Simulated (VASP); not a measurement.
## PtI: single point with r2SCAN

Crystal: PtI.

```
Pt I
1.0
     0.00000    3.08939    3.08939
     3.08939    0.00000    3.08939
     3.08939    3.08939    0.00000
Pt I
1 1
Direct
  0.00000 0.00000 0.00000
  0.50000 0.50000 0.50000
```

```yaml
Program: VASP 6.6.1
Task: single point
Functional: r2SCAN
Potentials_or_basis: VASP PAW PBE potentials, release 64 (Pt, I)
Cutoff: 550 eV
k_mesh: 9 × 9 × 9
Occupations: fermi-dirac, width 0.1 eV
Spin: no spin polarisation
```

```json
{
 "Pressure": "-12.3 GPa",
 "Band gap on the k mesh": "zero (an odd number of electrons rules out a gap without spin polarisation)"
}
```

Levels at points of the mesh, in eV from the Fermi level:
```csv
k point,band 5,band 6,band 7,band 8,band 9,band 10,band 11,band 12,band 13,band 14
"(0.00, 0.00, 0.00)",-1.91,-1.91,-1.88,-1.88,-1.88,-0.11,8.89,8.89,8.89,9.18
```

Run time: 2.7 min on 1 thread of Intel Xeon 8481C, with other jobs on the host, peak memory 0.23 GiB.

Caveat: the cell stands under tension; the PAW data sets were made with another functional, which shifts forces and pressure a little; spin-orbit coupling is left out, which moves the levels of the heavy elements; an odd number of electrons without spin polarisation forces a metal; a magnetic or distorted state may lie lower.
